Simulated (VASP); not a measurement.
# Ta (Fd-3m) in VASP: a series of runs, part 2 of 2

VASP 6.6.1. Earlier steps stand in the parts before.

### Step 3. Single point, PBEsol

This run uses another cell than the first one, of 11.13 Å³/atom.

INCAR

```
  PREC = Accurate
  ENCUT = 500
  EDIFF = 1E-6
  ISMEAR = -1
  SIGMA = 0.1
  LREAL = F
  LASPH = T
  NELM = 120
  ALGO = Normal
  ISIF = 2
  LWAVE = F
  LCHARG = F
  GGA = PS
  NBANDS = 18
  GGA_COMPAT = F
```

KPOINTS

```
Automatic mesh
0
Gamma
  15 15 15
```

POSCAR

```
Ta
1.0
    0.0000000000      2.2324228728      2.2324228728
    2.2324228728      0.0000000000      2.2324228728
    2.2324228728      2.2324228728      0.0000000000
Ta
2
Direct
   -0.1250000000     -0.1250000000     -0.1250000000
    0.1250000000      0.1250000000      0.1250000000
```

Potentials or basis: VASP PAW PBE potentials, release 64 (Ta_pv).

The run is started by

```sh
$ cat potpaw_PBE.64/Ta_pv/POTCAR > POTCAR
$ mpirun -np 1 vasp_std > vasp.out
```

OUTCAR:

```text
PREC = Accurate
   ENCUT = 500
   EDIFF = 1E-6
   ISMEAR = -1
   LREAL = F
   LASPH = T
   NELM = 120
   ISIF = 2
   GGA = PS

 ion  position               nearest neighbor table
   1  0.875  0.875  0.875-   2 1.93   2 1.93   2 1.93   2 1.93
   2  0.125  0.125  0.125-   1 1.93   1 1.93   1 1.93   1 1.93

  LATTYP: Found a face centered cubic cell.
 ALAT       =     4.4648457456

  Lattice vectors:

 A1 = (   0.0000000000,   2.2324228728,   2.2324228728)
 A2 = (   2.2324228728,   0.0000000000,   2.2324228728)
 A3 = (   2.2324228728,   2.2324228728,   0.0000000000)

Analysis of symmetry for initial positions (statically):
=====================================================================
 Subroutine PRICEL returns:
 Original cell was already a primitive cell.

 Routine SETGRP: Setting up the symmetry group for a
 face centered cubic supercell.

 Subroutine GETGRP returns: Found 48 space group operations
 (whereof 12 operations were pure point group operations)
 out of a pool of 48 trial point group operations.

The static configuration has the point symmetry D_3d.
 The point group associated with its full space group is O_h .

Analysis of symmetry for dynamics (positions and initial velocities):
=====================================================================
 Subroutine PRICEL returns:
 Original cell was already a primitive cell.

 Routine SETGRP: Setting up the symmetry group for a
 face centered cubic supercell.

 Subroutine GETGRP returns: Found 48 space group operations
 (whereof 12 operations were pure point group operations)
 out of a pool of 48 trial point group operations.

The dynamic configuration has the point symmetry D_3d.
 The point group associated with its full space group is O_h .

 Subroutine INISYM returns: Found 48 space group operations
 (whereof 12 operations are pure point group operations),
 and found     1 'primitive' translations

----------------------------------------------------------------------------------------

                                     Primitive cell

  volume of cell :      22.2515

  direct lattice vectors                    reciprocal lattice vectors
     0.000000000  2.232422873  2.232422873    -0.223971903  0.223971903  0.223971903
     2.232422873  0.000000000  2.232422873     0.223971903 -0.223971903  0.223971903
     2.232422873  2.232422873  0.000000000     0.223971903  0.223971903 -0.223971903

  length of vectors
     3.157122704  3.157122704  3.157122704     0.387930716  0.387930716  0.387930716

  position of ions in fractional coordinates (direct lattice)
     0.875000000  0.875000000  0.875000000
     0.125000000  0.125000000  0.125000000

  ion indices of the primitive-cell ions
   primitive index   ion index
                 1           1
                 2           2

----------------------------------------------------------------------------------------

 KPOINTS: Automatic mesh

Automatic generation of k-mesh.
 Grid dimensions read from file:
 generate k-points for:   15   15   15

 Generating k-lattice:

  Cartesian coordinates                     Fractional coordinates (reciprocal lattice)
    -0.014931460  0.014931460  0.014931460     0.066666667  0.000000000  0.000000000
     0.014931460 -0.014931460  0.014931460     0.000000000  0.066666667  0.000000000
     0.014931460  0.014931460 -0.014931460     0.000000000  0.000000000  0.066666667

  Length of vectors
     0.025862048  0.025862048  0.025862048

  Shift w.r.t. Gamma in fractional coordinates (k-lattice)
     0.000000000  0.000000000  0.000000000

 Subroutine IBZKPT returns following result:
 ===========================================

 Found    120 irreducible k-points:

 Following reciprocal coordinates:
            Coordinates               Weight
  0.000000  0.000000  0.000000      1.000000
  0.066667  0.000000  0.000000      8.000000
  0.133333  0.000000  0.000000      8.000000
  0.200000  0.000000  0.000000      8.000000
  0.266667  0.000000  0.000000      8.000000
  0.333333  0.000000  0.000000      8.000000
[... 16 lines left out ...]
  0.133333  0.133333  0.000000      6.000000
  0.200000  0.133333  0.000000     24.000000
 [... further k-points ...]
   k-points           NKPTS =    120   k-points in BZ     NKDIM =    120   number of bands    NBANDS=     18
   number of dos      NEDOS =    301   number of ions     NIONS =      2
   total plane-waves  NPLWV =  13824
   dimension x,y,z NGX =    24 NGY =   24 NGZ =   24
   dimension x,y,z NGXF=    48 NGYF=   48 NGZF=   48
   ions per type =               2
   NGX,Y,Z   is equivalent  to a cutoff of  12.64, 12.64, 12.64 a.u.
   NGXF,Y,Z  is equivalent  to a cutoff of  25.28, 25.28, 25.28 a.u.
 SYSTEM =  unknown system
   PREC   = accura    normal or accurate (medium, high low for compatibility)
   ISTART =      0    job   : 0-new  1-cont  2-samecut
   ICHARG =      2    charge: 1-file 2-atom 10-const
   ISPIN  =      1    spin polarized calculation?
   LNONCOLLINEAR =      F non collinear calculations
   LSORBIT =      F    spin-orbit coupling
   LASPH  =      T    aspherical Exc in radial PAW
   ENCUT  =  500.0 eV  36.75 Ry    6.06 a.u.   5.76  5.76  5.76*2*pi/ulx,y,z
   NELM   =    120;   NELMIN=  2; NELMDL= -5     # of ELM steps
   EDIFF  = 0.1E-05   stopping-criterion for ELM
   LREAL  =      F    real-space projection
   EDIFFG = 0.1E-04   stopping-criterion for IOM
   NSW    =      0    number of steps for IOM
   IBRION =     -1    ionic relax: 0-MD 1-quasi-New 2-CG
   NFREE  =      0    steps in history (QN), initial steepest desc. (CG)
   ISIF   =      2    stress and relaxation
   ISYM   =      2    0-nonsym 1-usesym 2-fastsym
   POTIM  = 0.5000    time-step for ionic-motion
   TEBEG  =    0.0;   TEEND  =   0.0 temperature during run
   PSTRESS=    0.0 pullay stress
   NELECT =      22.0000    total number of electrons
   NUPDOWN=      -1.0000    fix difference up-down
   EMIN   =  10.00;   EMAX   =-10.00  energy-range for DOS
   EFERMI =   0.00;   METHOD = LEGACY
   ISMEAR =    -1;   SIGMA  =   0.10  broadening in eV -4-tet -1-fermi 0-gaus
   EFERMI_NEDOS =   21; number of points for ismear=-14 and -15
   IALGO  =     38    algorithm
   IMIX   =      4    mixing-type and parameters
     AMIX     =   0.40;   BMIX     =  1.00
     AMIX_MAG =   1.60;   BMIX_MAG =  1.00
  volume/ion in A,a.u.               =      11.13        75.08
  Fermi-wavevector in a.u.,A,eV,Ry     =   1.630907  3.081968 36.189571  2.659858
  Thomas-Fermi vector in A             =   2.723131
   LORBIT       =      0    0 simple, 1 ext, 2 COOP (PROOUT), +10 PAW based schemes
   GGA     = PS    functional components
   LHFCALC =     F    Hartree Fock is set to
   AEXX    =    0.0000 exact exchange contribution
   IVDW    =     0    specifies the selected vdW correction
   LEPSILON=     F    determine dielectric tensor
   LRPA    =     F    only Hartree local field effects (RPA)
 non-spin polarized calculation
  energy-cutoff  :      500.00
  volume of cell :       22.25
 maximum number of plane-waves:       576
   NGX = 11   NGY = 11   NGZ = 11

 number of electron      21.9999998 magnetization

 Free energy of the ion-electron system (eV)
  ---------------------------------------------------
  ext. energy  EPLUGINS =         0.00000000
  ---------------------------------------------------
  free energy    TOTEN  =         0.17626460 eV

  energy without entropy =        0.21720717  energy(sigma->0) =        0.19673588

 E-fermi :  10.5301     XC(G=0): -14.9834

 val. band max:       10.5042145170   @ k =  -0.4667   0.4667   0.0667
 cond. band min:      10.5347301813   @ k =   0.4000   0.3333   0.0000
 fundamental gap:      0.0305156644
 Fermi energy:        10.5300729597

 k-point     1 :       0.0000    0.0000    0.0000
  band No.  band energies     occupation
      1     -28.0295      2.00000
      2     -28.0295      2.00000
      3     -28.0295      2.00000
      4     -22.3198      2.00000
      5     -22.3198      2.00000
      6     -22.3198      2.00000
[... 10 lines left out ...]
     17      24.1099      0.00000
     18      24.6999      0.00000
[... 463 lines left out ...]
 k-point    24 :       0.2000    0.1333    0.0000
  band No.  band energies     occupation
      1     -28.5564      2.00000
      2     -28.5480      2.00000
      3     -27.5799      2.00000
      4     -22.6807      2.00000
      5     -21.5131      2.00000
      6     -21.5026      2.00000
[... 10 lines left out ...]
     17      23.2117      0.00000
     18      24.2898      0.00000

 [... further k-points ...]

------------------------ aborting loop because EDIFF is reached ----------------------------------------

  FORCE on cell =-STRESS in cart. coord.  units (eV):
  Direction    XX          YY          ZZ          XY          YZ          ZX
  --------------------------------------------------------------------------------------
  -------------------------------------------------------------------------------------
  Total       61.2495554     61.2495554     61.2495554      0.0000000      0.0000000      0.0000000
  in kB     4410.1578785   4410.1578785   4410.1578785      0.0000000      0.0000000      0.0000000
  external PRESSURE =    4410.1578785 kB  Pullay stress =       0.0000000 kB

 VOLUME and BASIS-vectors are now :
 -----------------------------------------------------------------------------
  energy-cutoff  :      500.00
  volume of cell :       22.25
      direct lattice vectors                 reciprocal lattice vectors
     0.000000000  2.232422873  2.232422873    -0.223971903  0.223971903  0.223971903
     2.232422873  0.000000000  2.232422873     0.223971903 -0.223971903  0.223971903
     2.232422873  2.232422873  0.000000000     0.223971903  0.223971903 -0.223971903

 POSITION                                       TOTAL-FORCE (eV/Angst)
 -----------------------------------------------------------------------------------
      3.90674      3.90674      3.90674         0.000000      0.000000      0.000000
      0.55811      0.55811      0.55811        -0.000000     -0.000000     -0.000000
 -----------------------------------------------------------------------------------
    total drift:                                0.000000      0.000000      0.000000

  FREE ENERGIE OF THE ION-ELECTRON SYSTEM (eV)
  ---------------------------------------------------
  free  energy   TOTEN  =         0.1762645961 eV

  energy  without entropy=        0.2172071669  energy(sigma->0) =        0.19673588
```

OSZICAR:

```text
N       E                     dE             d eps       ncg     rms          rms(c)
DAV:   1     0.200284858415E+03    0.20028E+03   -0.12834E+04  4336   0.137E+03
DAV:   2     0.409768374434E+01   -0.19619E+03   -0.19142E+03  4810   0.392E+02
DAV:   3    -0.531637424954E+00   -0.46293E+01   -0.45906E+01  4980   0.584E+01
DAV:   4    -0.554070477749E+00   -0.22433E-01   -0.22415E-01  5408   0.400E+00
DAV:   5    -0.554196210590E+00   -0.12573E-03   -0.12571E-03  5184   0.265E-01    0.564E+01
DAV:   6    -0.311545598474E-01    0.52304E+00   -0.24078E-01  4758   0.360E+00    0.349E+01
DAV:   7     0.166704357586E+00    0.19786E+00   -0.30888E-01  4684   0.380E+00    0.537E-01
DAV:   8     0.176358725629E+00    0.96544E-02   -0.35457E-02  4966   0.158E+00    0.873E-02
DAV:   9     0.176286133913E+00   -0.72592E-04   -0.31324E-04  5452   0.150E-01    0.541E-02
DAV:  10     0.176263374559E+00   -0.22759E-04   -0.17683E-05  5290   0.401E-02    0.170E-02
DAV:  11     0.176264564740E+00    0.11902E-05   -0.42539E-06  5006   0.170E-02    0.227E-03
DAV:  12     0.176264596062E+00    0.31321E-07   -0.69463E-08  2780   0.246E-03
   1 F= 0.17626460E+00 E0= 0.19673588E+00  d E =-.409426E-01
```

stdout:

```text
POSCAR found type information on POSCAR Ta
 POSCAR found :  1 types and       2 ions
 scaLAPACK will be used
 -----------------------------------------------------------------------------
|                                                                             |
|                                                                             |
|     You enforced a specific xc type in the INCAR file but a different       |
|     I HOPE YOU KNOW WHAT YOU ARE DOING!                                     |
|                                                                             |
 -----------------------------------------------------------------------------

 LDA part: xc-table for (Slater+PW92), standard interpolation
 POSCAR, INCAR and KPOINTS ok, starting setup
 FFT: planning ... GRIDC
 FFT: planning ... GRID_SOFT
 FFT: planning ... GRID
 WAVECAR not read
 entering main loop
```

Run time: 23 s. Hardware: 1 thread of Intel Xeon 8481C, shared host; peak memory 0.17 GiB.

What came out:

* Free energy: 0.1763 eV
* Pressure: 441.0 GPa
* Band gap on the k mesh: zero (bands 11 and 12 overlap by 4.86 eV)

Caveat: atoms lie so close that the PAW spheres overlap strongly, which falsifies energies and pressures; the cell stands under pressure; the PAW data sets were made with another functional, which shifts forces and pressure a little; spin-orbit coupling is left out, which moves the levels of the heavy elements.

The gap in the log of VASP goes by the Fermi energy; the results here count the filled bands.